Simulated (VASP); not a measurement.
# YBeCl5 (P4/mmm) in VASP: further runs

YBeCl5 is run at these levels: PBEsol, r2SCAN+rVV10; tasks: single point.

All numbers are computed with VASP 6.6.1; they aren't measurements. Logs are shortened: lines on timing, memory, paths and dates and some standing lists are left out, and cuts for length are marked.

### Step 1. The cell of the first run

It takes space group P4/mmm (No. 123, tetragonal). Conventional cell: a = 4.690 Å, b = 4.690 Å, c = 6.459 Å, α = 90.00°, β = 90.00°, γ = 90.00°. Within 3.7 Å of Y (site symmetry 4/mmm) lie 10 Cl at 2.79 to 3.23 Å. Be (site symmetry 4/mmm) has 12 Cl at 2.91 to 3.32 Å within 3.8 Å. Within 3.8 Å of Cl (site symmetry 4/mmm) lie 8 Cl at 2.91 Å and 2 Y at 3.23 Å and 4 Be at 3.32 Å. Within 3.7 Å of Cl (site symmetry 2mm) lie 2 Y at 2.79 Å and 2 Be at 2.91 Å and 8 Cl at 2.91 to 3.44 Å.

### Step 2. Single point, PBEsol

INCAR reads:

```
SYSTEM = YBeCl5
ALGO = Normal ; EDIFF = 1E-6
ENCUT = 520 ; GGA = PS
ISIF = 2 ; ISMEAR = -1
LASPH = .True. ; LCHARG = .False.
LREAL = .False. ; LWAVE = .False.
NBANDS = 33 ; NELM = 80
PREC = Accurate ; SIGMA = 0.03
```

KPOINTS reads:

```
k-points
0
Gamma
  4 4 4
  0 0 0
```

POSCAR reads:

```
YBeCl5
1.0
    4.6896877424      0.0000000000      0.0000000000
    0.0000000000      4.6896877424      0.0000000000
    0.0000000000      0.0000000000      6.4588073033
Y Be Cl
1 1 5
Direct
    0.0000000000      0.0000000000      0.5000000000
    0.5000000000      0.5000000000      0.0000000000
    0.0000000000      0.0000000000      0.0000000000
    0.5000000000      0.0000000000      0.7334852945
    0.0000000000      0.5000000000      0.7334852945
    0.5000000000      0.0000000000      0.2665147055
    0.0000000000      0.5000000000      0.2665147055
```

Potentials or basis: VASP PAW PBE potentials, release 64 (Y_sv, Be, Cl).

Started as:

```
> cat potpaw_PBE.64/Y_sv/POTCAR potpaw_PBE.64/Be/POTCAR potpaw_PBE.64/Cl/POTCAR > POTCAR
> mpirun -np 1 vasp_std > vasp.out
```

OUTCAR:

```text
SYSTEM = YBeCl5
   EDIFF = 1E-6
   ENCUT = 520
   GGA = PS
   ISIF = 2
   ISMEAR = -1
   LASPH = .True.
   LREAL = .False.
   NELM = 80
   PREC = Accurate

 ion  position               nearest neighbor table
   1  0.000  0.000  0.500-   4 2.79   5 2.79   6 2.79   7 2.79   5 2.79   7 2.79   4 2.79   6 2.79
                             3 3.23   3 3.23
   2  0.500  0.500  0.000-
   3  0.000  0.000  0.000-   1 3.23   1 3.23
   4  0.500  0.000  0.733-   1 2.79   1 2.79
   5  0.000  0.500  0.733-   1 2.79   1 2.79
   6  0.500  0.000  0.267-   1 2.79   1 2.79
   7  0.000  0.500  0.267-   1 2.79   1 2.79

  LATTYP: Found a simple tetragonal cell.
 ALAT       =     4.6896877424
 C/A-ratio  =     1.3772361100

  Lattice vectors:

 A1 = (   4.6896877424,   0.0000000000,   0.0000000000)
 A2 = (   0.0000000000,   4.6896877424,   0.0000000000)
 A3 = (   0.0000000000,   0.0000000000,   6.4588073033)

Analysis of symmetry for initial positions (statically):
=====================================================================
 Subroutine PRICEL returns:
 Original cell was already a primitive cell.

 Routine SETGRP: Setting up the symmetry group for a
 simple tetragonal supercell.

 Subroutine GETGRP returns: Found 16 space group operations
 (whereof 16 operations were pure point group operations)
 out of a pool of 16 trial point group operations.

The static configuration has the point symmetry D_4h.

Analysis of symmetry for dynamics (positions and initial velocities):
=====================================================================
 Subroutine PRICEL returns:
 Original cell was already a primitive cell.

 Routine SETGRP: Setting up the symmetry group for a
 simple tetragonal supercell.

 Subroutine GETGRP returns: Found 16 space group operations
 (whereof 16 operations were pure point group operations)
 out of a pool of 16 trial point group operations.

The dynamic configuration has the point symmetry D_4h.

 Subroutine INISYM returns: Found 16 space group operations
 (whereof 16 operations are pure point group operations),
 and found     1 'primitive' translations

----------------------------------------------------------------------------------------

                                     Primitive cell

  volume of cell :     142.0497

  direct lattice vectors                    reciprocal lattice vectors
     4.689687742  0.000000000  0.000000000     0.213233813  0.000000000  0.000000000
     0.000000000  4.689687742  0.000000000     0.000000000  0.213233813  0.000000000
     0.000000000  0.000000000  6.458807303     0.000000000  0.000000000  0.154827347

  length of vectors
     4.689687742  4.689687742  6.458807303     0.213233813  0.213233813  0.154827347

  position of ions in fractional coordinates (direct lattice)
     0.000000000  0.000000000  0.500000000
     0.500000000  0.500000000  0.000000000
     0.000000000  0.000000000  0.000000000
     0.500000000  0.000000000  0.733485294
     0.000000000  0.500000000  0.733485294
     0.500000000  0.000000000  0.266514706
     0.000000000  0.500000000  0.266514706

  ion indices of the primitive-cell ions
   primitive index   ion index
                 1           1
                 2           2
                 3           3
                 4           4
                 5           5
                 6           6
                 7           7

----------------------------------------------------------------------------------------

 KPOINTS: k-points

Automatic generation of k-mesh.
 Grid dimensions read from file:
 generate k-points for:    4    4    4

 Generating k-lattice:

  Cartesian coordinates                     Fractional coordinates (reciprocal lattice)
     0.053308453  0.000000000  0.000000000     0.250000000  0.000000000  0.000000000
     0.000000000  0.053308453  0.000000000     0.000000000  0.250000000  0.000000000
     0.000000000  0.000000000  0.038706837     0.000000000  0.000000000  0.250000000

  Length of vectors
     0.053308453  0.053308453  0.038706837

  Shift w.r.t. Gamma in fractional coordinates (k-lattice)
     0.000000000  0.000000000  0.000000000

 Subroutine IBZKPT returns following result:
 ===========================================

 Found     18 irreducible k-points:

 Following reciprocal coordinates:
            Coordinates               Weight
  0.000000  0.000000  0.000000      1.000000
  0.250000  0.000000  0.000000      4.000000
  0.500000  0.000000  0.000000      2.000000
  0.250000  0.250000  0.000000      4.000000
  0.500000  0.250000  0.000000      4.000000
  0.500000  0.500000  0.000000      1.000000
[... 10 lines left out ...]
  0.500000  0.250000  0.500000      4.000000
  0.500000  0.500000  0.500000      1.000000
   k-points           NKPTS =     18   k-points in BZ     NKDIM =     18   number of bands    NBANDS=     33
   number of dos      NEDOS =    301   number of ions     NIONS =      7
   total plane-waves  NPLWV =  62208
   dimension x,y,z NGX =    36 NGY =   36 NGZ =   48
   dimension x,y,z NGXF=    72 NGYF=   72 NGZF=   96
   ions per type =               1   1   5
   NGX,Y,Z   is equivalent  to a cutoff of  12.76, 12.76, 12.35 a.u.
   NGXF,Y,Z  is equivalent  to a cutoff of  25.52, 25.52, 24.71 a.u.
 SYSTEM =  YBeCl5
   PREC   = accura    normal or accurate (medium, high low for compatibility)
   ISTART =      0    job   : 0-new  1-cont  2-samecut
   ICHARG =      2    charge: 1-file 2-atom 10-const
   ISPIN  =      1    spin polarized calculation?
   LNONCOLLINEAR =      F non collinear calculations
   LSORBIT =      F    spin-orbit coupling
   LASPH  =      T    aspherical Exc in radial PAW
   ENCUT  =  520.0 eV  38.22 Ry    6.18 a.u.   8.72  8.72 12.01*2*pi/ulx,y,z
   NELM   =     80;   NELMIN=  2; NELMDL= -5     # of ELM steps
   EDIFF  = 0.1E-05   stopping-criterion for ELM
   LREAL  =      F    real-space projection
   EDIFFG = 0.1E-04   stopping-criterion for IOM
   NSW    =      0    number of steps for IOM
   IBRION =     -1    ionic relax: 0-MD 1-quasi-New 2-CG
   NFREE  =      0    steps in history (QN), initial steepest desc. (CG)
   ISIF   =      2    stress and relaxation
   ISYM   =      2    0-nonsym 1-usesym 2-fastsym
   POTIM  = 0.5000    time-step for ionic-motion
   TEBEG  =    0.0;   TEEND  =   0.0 temperature during run
   PSTRESS=    0.0 pullay stress
   NELECT =      48.0000    total number of electrons
   NUPDOWN=      -1.0000    fix difference up-down
   EMIN   =  10.00;   EMAX   =-10.00  energy-range for DOS
   EFERMI =   0.00;   METHOD = LEGACY
   ISMEAR =    -1;   SIGMA  =   0.03  broadening in eV -4-tet -1-fermi 0-gaus
   EFERMI_NEDOS =   21; number of points for ismear=-14 and -15
   IALGO  =     38    algorithm
   IMIX   =      4    mixing-type and parameters
     AMIX     =   0.40;   BMIX     =  1.00
     AMIX_MAG =   1.60;   BMIX_MAG =  1.00
  volume/ion in A,a.u.               =      20.29       136.94
  Fermi-wavevector in a.u.,A,eV,Ry     =   1.140272  2.154802 17.690575  1.300221
  Thomas-Fermi vector in A             =   2.276974
   LORBIT       =      0    0 simple, 1 ext, 2 COOP (PROOUT), +10 PAW based schemes
   GGA     = PS    functional components
   LHFCALC =     F    Hartree Fock is set to
   AEXX    =    0.0000 exact exchange contribution
   IVDW    =     0    specifies the selected vdW correction
   LEPSILON=     F    determine dielectric tensor
   LRPA    =     F    only Hartree local field effects (RPA)
 non-spin polarized calculation
  energy-cutoff  :      520.00
  volume of cell :      142.05
 maximum number of plane-waves:      3872
 NGX is ok and might be reduce to    36

 number of electron      47.9999994 magnetization

 Free energy of the ion-electron system (eV)
  ---------------------------------------------------
  ext. energy  EPLUGINS =         0.00000000
  ---------------------------------------------------
  free energy    TOTEN  =       -27.67782474 eV

  energy without entropy =      -27.67454058  energy(sigma->0) =      -27.67618266

 E-fermi :   3.5681     XC(G=0):  -9.7012

 val. band max:        3.5642417352   @ k =   0.2500   0.2500   0.5000
 cond. band min:       3.8841015767   @ k =   0.0000   0.0000   0.2500
 fundamental gap:      0.3198598415
 Fermi energy:         3.5680892116

 k-point     1 :       0.0000    0.0000    0.0000
  band No.  band energies     occupation
      1     -38.8797      2.00000
      2     -18.8914      2.00000
      3     -18.8914      2.00000
      4     -18.8815      2.00000
      5     -12.4409      2.00000
      6     -11.3814      2.00000
[... 25 lines left out ...]
     32       9.0343      0.00000
     33       9.0343      0.00000

 k-point     2 :       0.2500    0.0000    0.0000
  band No.  band energies     occupation
      1     -38.8793      2.00000
      2     -18.9299      2.00000
      3     -18.8904      2.00000
      4     -18.8717      2.00000
      5     -12.2388      2.00000
      6     -11.3753      2.00000
[... 25 lines left out ...]
     32       8.7908      0.00000
     33       9.0322      0.00000

 k-point     3 :       0.5000    0.0000    0.0000
  band No.  band energies     occupation
      1     -38.8788      2.00000
      2     -18.9677      2.00000
      3     -18.8894      2.00000
      4     -18.8619      2.00000
      5     -11.9395      2.00000
      6     -11.5468      2.00000
[... 25 lines left out ...]
     32       9.0392      0.00000
     33       9.2952      0.00000

 k-point     4 :       0.2500    0.2500    0.0000
  band No.  band energies     occupation
      1     -38.8788      2.00000
      2     -18.9292      2.00000
      3     -18.9284      2.00000
      4     -18.8622      2.00000
      5     -12.0409      2.00000
      6     -11.4081      2.00000
[... 457 lines left out ...]
     32       8.3365      0.00000
     33       8.5243      0.00000

 k-point    17 :       0.5000    0.2500    0.5000
  band No.  band energies     occupation
      1     -38.8783      2.00000
      2     -18.9659      2.00000
      3     -18.9274      2.00000
      4     -18.8555      2.00000
      5     -11.4734      2.00000
      6     -11.3985      2.00000
[... 25 lines left out ...]
     32       8.3279      0.00000
     33       8.3748      0.00000

 k-point    18 :       0.5000    0.5000    0.5000
  band No.  band energies     occupation
      1     -38.8778      2.00000
      2     -18.9646      2.00000
      3     -18.9646      2.00000
      4     -18.8456      2.00000
      5     -11.3355      2.00000
      6     -11.3355      2.00000
[... 25 lines left out ...]
     32       8.3535      0.00000
     33       8.9220      0.00000

------------------------ aborting loop because EDIFF is reached ----------------------------------------

  FORCE on cell =-STRESS in cart. coord.  units (eV):
  Direction    XX          YY          ZZ          XY          YZ          ZX
  --------------------------------------------------------------------------------------
  -------------------------------------------------------------------------------------
  Total       -0.0419109     -0.0419109     -0.0343303      0.0000000      0.0000000     -0.0000000
  in kB       -0.4727129     -0.4727129     -0.3872118      0.0000000      0.0000000     -0.0000000
  external PRESSURE =      -0.4442125 kB  Pullay stress =       0.0000000 kB

 VOLUME and BASIS-vectors are now :
 -----------------------------------------------------------------------------
  energy-cutoff  :      520.00
  volume of cell :      142.05
      direct lattice vectors                 reciprocal lattice vectors
     4.689687742  0.000000000  0.000000000     0.213233813  0.000000000  0.000000000
     0.000000000  4.689687742  0.000000000     0.000000000  0.213233813  0.000000000
     0.000000000  0.000000000  6.458807303     0.000000000  0.000000000  0.154827347

 POSITION                                       TOTAL-FORCE (eV/Angst)
 -----------------------------------------------------------------------------------
      0.00000      0.00000      3.22940         0.000000     -0.000000     -0.000000
      2.34484      2.34484      0.00000         0.000000     -0.000000     -0.000000
      0.00000      0.00000      0.00000         0.000000     -0.000000     -0.000000
      2.34484      0.00000      4.73744         0.000000     -0.000000     -0.001812
      0.00000      2.34484      4.73744         0.000000      0.000000     -0.001812
      2.34484      0.00000      1.72137        -0.000000     -0.000000      0.001812
      0.00000      2.34484      1.72137         0.000000      0.000000      0.001812
 -----------------------------------------------------------------------------------
    total drift:                                0.000000     -0.000000      0.000000

  FREE ENERGIE OF THE ION-ELECTRON SYSTEM (eV)
  ---------------------------------------------------
  free  energy   TOTEN  =       -27.6778247418 eV

  energy  without entropy=      -27.6745405788  energy(sigma->0) =      -27.67618266
```

It took 37 s on 1 thread of Intel Xeon 6975P-C (Granite Rapids), shared host; peak memory 0.29 GiB.

Results:

```yaml
Free_energy: -27.6778 eV
Pressure: 0.0 GPa
Band_gap_on_the_k_mesh: zero (bands 24 and 25 overlap by 0.22 eV)
```

Levels at points of the mesh, in eV from the Fermi level:
```tsv
k point	band 20	band 21	band 22	band 23	band 24	band 25	band 26	band 27	band 28	band 29
(0.00, 0.00, 0.00)	-2.06	-1.32	-0.92	-0.62	-0.62	-0.22	2.62	2.80	2.85	3.89
(0.50, 0.00, 0.00)	-1.91	-1.77	-0.47	-0.47	-0.17	1.00	2.51	2.62	3.44	3.72
(0.50, 0.50, 0.00)	-1.84	-1.42	-0.60	-0.60	-0.13	-0.12	3.11	3.76	3.76	3.96
(0.00, 0.00, 0.50)	-2.18	-2.18	-1.84	-0.83	-0.83	0.73	2.28	2.67	4.15	4.15
(0.50, 0.00, 0.50)	-3.03	-2.86	-1.00	-0.70	-0.17	1.39	3.39	3.63	3.86	4.12
(0.50, 0.50, 0.50)	-1.71	-1.56	-0.83	-0.24	-0.24	0.95	2.47	4.00	4.00	4.18
```

Caveat: semilocal functionals underestimate gaps, and a narrow one can read as zero; the PAW data sets were made with another functional, which shifts forces and pressure a little.

### Step 3. Single point, r2SCAN+rVV10

This run uses another cell than the first one, of 21.56 Å³/atom.

POSCAR reads:

```
YBeCl5
1.0
    4.5606350863      0.0000000000      0.0000000000
    0.0000000000      4.5606350863      0.0000000000
    0.0000000000      0.0000000000      7.2548246226
Y Be Cl
1 1 5
Direct
    0.0000000000      0.0000000000      0.5000000000
    0.5000000000      0.5000000000      0.0000000000
    0.0000000000      0.0000000000      0.0000000000
    0.5000000000      0.0000000000      0.7166282308
    0.0000000000      0.5000000000      0.7166282308
    0.5000000000      0.0000000000      0.2833717692
    0.0000000000      0.5000000000      0.2833717692
```

INCAR.step1 reads:

```
SYSTEM = YBeCl5
PREC     = Accurate       ! precision mode
ENCUT    = 520            ! plane-wave cutoff, eV
ISMEAR   = -1             ! smearing method
SIGMA    = 0.03           ! smearing width, eV
LREAL    = .FALSE.        ! projectors in reciprocal space
LASPH    = .TRUE.         ! aspherical terms in the spheres
NELM     = 80             ! most SCF steps
NBANDS   = 33             ! bands
GGA      = PE             ! functional
ALGO     = Normal         ! electronic algorithm
EDIFF    = 1E-4           ! SCF threshold, eV
LWAVE    = .TRUE.         ! write WAVECAR
LCHARG   = .FALSE.        ! write CHGCAR
```

INCAR.step2 reads:

```
SYSTEM = YBeCl5
PREC     = Accurate       ! precision mode
ENCUT    = 520            ! plane-wave cutoff, eV
EDIFF    = 1E-6           ! SCF threshold, eV
ISMEAR   = -1             ! smearing method
SIGMA    = 0.03           ! smearing width, eV
LREAL    = .FALSE.        ! projectors in reciprocal space
LASPH    = .TRUE.         ! aspherical terms in the spheres
NELM     = 80             ! most SCF steps
ALGO     = Normal         ! electronic algorithm
ISIF     = 2              ! what is computed and relaxed
LWAVE    = .FALSE.        ! write WAVECAR
LCHARG   = .FALSE.        ! write CHGCAR
METAGGA  = R2SCAN         ! meta-GGA
LMIXTAU  = .TRUE.       
LUSE_VDW = .TRUE.       
IVDW_NL  = 2            
BPARAM   = 11.95        
CPARAM   = 0.0093       
NBANDS   = 33             ! bands
ISTART   = 1
```

KPOINTS reads:

```
Automatic mesh
0
G
  6 6 4
  0 0 0
```

Potentials or basis: VASP PAW PBE potentials, release 64 (Y_sv, Be, Cl).

Started as:

```
> cat potpaw_PBE.64/Y_sv/POTCAR potpaw_PBE.64/Be/POTCAR potpaw_PBE.64/Cl/POTCAR > POTCAR
> cp INCAR.step1 INCAR
> mpirun -np 1 vasp_std > vasp.out
> cp INCAR.step2 INCAR
> mpirun -np 1 vasp_std > vasp.out
```

Run time: 4.1 min. Hardware: 1 thread of Intel Xeon 6975P-C (Granite Rapids), shared host; peak memory 0.62 GiB.

Results (log left out):

```
Free energy            : -61.9173 eV
Pressure               : -0.1 GPa
Band gap on the k mesh : 0.01 eV (least direct gap 0.27 eV)
```

Levels at points of the mesh, in eV from the valence-band top:
```tsv
k point	band 21	band 22	band 23	band 24	band 25	band 26	band 27	band 28
(0.00, 0.00, 0.00)	-1.37	-0.94	-0.94	-0.45	0.14	3.71	3.73	3.93
(0.50, 0.00, 0.00)	-1.92	-0.80	-0.79	0.00	1.48	3.26	3.36	4.08
(0.50, 0.50, 0.00)	-0.80	-0.80	-0.67	-0.26	0.01	4.06	4.59	4.65
(0.00, 0.00, 0.50)	-1.47	-1.20	-1.20	-0.97	1.10	3.07	3.72	4.54
(0.50, 0.00, 0.50)	-2.30	-1.02	-0.55	-0.21	1.67	4.02	4.20	4.29
(0.50, 0.50, 0.50)	-0.70	-0.61	-0.27	-0.27	0.65	2.87	4.46	4.92
```

Caveat: the smearing spreads over this small gap; semilocal functionals underestimate gaps, and a narrow one can read as zero; the PAW data sets were made with another functional, which shifts forces and pressure a little. A k mesh can miss the band edges.

(Part 1 of 2 ends here.)

The gap in the log of VASP goes by the Fermi energy; the results here count the filled bands.